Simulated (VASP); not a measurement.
A run of VASP 6.6.1 is set up as follows.

File INCAR:

```
SYSTEM = PC3
PREC = Accurate ; ENCUT = 600
EDIFF = 1E-6 ; ISMEAR = 0
SIGMA = 0.1 ; LREAL = .False.
LASPH = .True. ; NELM = 120
ALGO = Normal ; ISIF = 2
LWAVE = .False. ; LCHARG = .False.
GGA = PE ; NBANDS = 16
GGA_COMPAT = .False.
```

KPOINTS

```
Automatic mesh
0
Gamma
  6 6 6
  0 0 0
```

File POSCAR:

```
PC3
1.0
    3.2646475831      0.0000000000      0.0000000000
    0.0000000000      3.2646475831      0.0000000000
    0.0000000000      0.0000000000      3.2646475831
P C
1 3
Direct
    0.0000000000      0.0000000000      0.0000000000
    0.0000000000      0.5000000000      0.5000000000
    0.5000000000      0.0000000000      0.5000000000
    0.5000000000      0.5000000000      0.0000000000
```

Potentials or basis: VASP PAW PBE potentials, release 64 (P, C).

The run is started by

```console
$ cat potpaw_PBE.64/P/POTCAR potpaw_PBE.64/C/POTCAR > POTCAR
$ mpirun -np 1 vasp_std > vasp.out
```

Question: Estimate the pressure.

Answer: -0.5 GPa.

Question: Estimate the band gap on the k mesh.

Answer: Zero (an odd number of electrons rules out a gap without spin polarisation).

Caveat: an odd number of electrons without spin polarisation forces a metal; a magnetic or distorted state may lie lower.

Timing: the PBE single point behind this (4 atoms in its input) needed 9.1 s on one MPI rank of Intel Xeon 8481C. The host was shared, so the time is rough.
